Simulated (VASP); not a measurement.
Write the native input for VASP 6.6.1 that does the following.

```
Task                   : single point
Functional             : PBE
Potentials or basis    : VASP PAW PBE potentials, release 64 (Ta_pv, Al, Zn)
Cutoff                 : 400 eV
k mesh                 : 1 × 1 × 1, shifted
Occupations            : fermi-dirac, width 0.3257 eV
Spin                   : no spin polarisation
Dipole correction      : no
Further INCAR settings : ALGO = Normal; EDIFF = 1e-06; NBANDS = 93; ISYM = 0
```

The structure of TaAlZn lies in POSCAR:

```
TaAlZn
1.0
    6.7401500000      0.0308890000     -0.0545220000
    0.0308890000      6.8534980000      0.2198220000
   -0.0545220000      0.2198220000      6.6701520000
Ta Al Zn
6 6 6
Direct
    0.3597724239      0.2230094130      0.6262176839
    0.6911471756     -0.0189718303      0.6153958938
    0.0299963759      0.1878579377      0.8455452222
    0.7536095162      0.0251605959      0.1904252625
    0.9758118390      0.8253426574      0.8726601342
    0.7666305598      0.6636777457      0.3461411767
   -0.1061578109      0.2657445039      0.4784493030
    0.4004271957      0.8310185274      0.4397985139
    0.8260282786      0.3855707342      0.0928321849
    0.4303309962      0.7935896765      0.0095861439
    0.5950127831      0.5629334491      0.6885451981
    0.5078920031      0.1952418355     -0.0134054161
    0.0482188539     -0.0745939340      0.4995630349
    0.1087585438      0.7242935469      0.1896042365
    0.4274571098      0.5072158150      0.3160270743
    0.2819740114      0.5147550541     -0.0889475530
    0.1568009132      0.1491506551      0.2501153653
    0.0649306467      0.5668875466      0.5958124784
```

The input as run:

INCAR

```
  ALGO = Normal
  EDIFF = 1E-6
  ENCUT = 400
  GGA = PE
  GGA_COMPAT = F
  ISIF = 2
  ISMEAR = -1
  ISYM = 0
  LASPH = T
  LCHARG = F
  LREAL = F
  LWAVE = F
  NBANDS = 93
  NELM = 120
  PREC = Accurate
  SIGMA = 0.3257
```

KPOINTS

```
Automatic mesh
0
Gamma
  1 1 1
  0.25 0.25 0.25
```

Potentials or basis: VASP PAW PBE potentials, release 64 (Ta_pv, Al, Zn).

Command:

```console
$ cat potpaw_PBE.64/Ta_pv/POTCAR potpaw_PBE.64/Al/POTCAR potpaw_PBE.64/Zn/POTCAR > POTCAR
$ mpirun -np 1 vasp_std > vasp.out
```

It gave:

The pressure is 9.8 GPa and the largest force is 3.490 eV/Å.

Caveat: the k points lie up to 0.94 Å⁻¹ apart, too coarse for converged energies, forces and pressures; the atoms stand as in a frame of molecular dynamics; so wide a smearing shifts energies and pressures.

Run time: 2.1 min on 1 thread of Intel Xeon 8259CL (shared host), peak memory 0.31 GiB.
